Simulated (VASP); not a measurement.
## Al8H: single point with PBE

Al8H, a slab with vacuum:

```
Al H
1.0
     5.71352    0.00000    0.00000
     0.00000    8.08013    0.00000
     0.00000    0.00000   22.24328
Al H
16 2
Direct
  0.25000 0.25000 0.17983
  0.25000 0.75000 0.17983
  0.75000 0.25000 0.17983
  0.75000 0.75000 0.17983
  0.00000 0.00000 0.24405
  0.00000 0.50000 0.24405
  0.50000 0.00000 0.24405
  0.50000 0.50000 0.24405
  0.25000 0.25000 0.31026
  0.25000 0.75000 0.31026
  0.75000 0.25000 0.31026
  0.75000 0.75000 0.31026
  0.00000 0.00000 0.37060
  0.00000 0.50000 0.37060
  0.50000 0.00000 0.37060
  0.50000 0.50000 0.37060
  0.25000 0.13558 0.41960
  0.25000 0.36442 0.41960
```

```json
{
  "Program": "VASP 6.6.1",
  "Task": "single point",
  "Functional": "PBE",
  "Potentials or basis": "VASP PAW PBE potentials, release 64 (Al, H)",
  "Cutoff": "520 eV",
  "k mesh": "5 × 4 × 1",
  "Occupations": "gaussian, width 0.1 eV",
  "Spin": "no spin polarisation"
}
```

| Property | Result |
| --- | --- |
| Largest force | 0.937 eV/Å |
| Band gap on the k mesh | zero (bands 25 and 26 overlap by 0.65 eV) |

Forces in eV/Å, atoms in the order of the input:
```
Al   0.000  0.000  0.190
Al   0.000  0.000  0.269
Al   0.000  0.000  0.283
Al   0.000  0.000  0.249
Al  -0.165  0.017 -0.248
Al  -0.165 -0.017 -0.248
Al   0.165  0.017 -0.248
Al   0.165 -0.017 -0.248
Al   0.000  0.000 -0.345
Al   0.000  0.000  0.446
Al   0.000  0.000  0.117
Al   0.000  0.000 -0.138
Al   0.047  0.238  0.331
Al   0.047 -0.238  0.331
Al  -0.047  0.238  0.331
Al  -0.047 -0.238  0.331
H    0.000 -0.620 -0.702
H    0.000  0.620 -0.702
```

Levels at points of the mesh, in eV from the Fermi level:
```
           k point  band 23  band 24  band 25  band 26  band 27  band 28
(0.00, 0.00, 0.00)    -0.77    -0.61    -0.41    -0.22    -0.17     0.41
(0.00, 0.50, 0.00)    -0.90    -0.87    -0.37    -0.19     0.14     0.20
```

Wall time 20 min on 1 thread of Intel(R) Xeon(R) Platinum 8259CL CPU @ 2.50GHz (Skylake/Cascade Lake), on a shared host, peak memory 0.89 GiB.
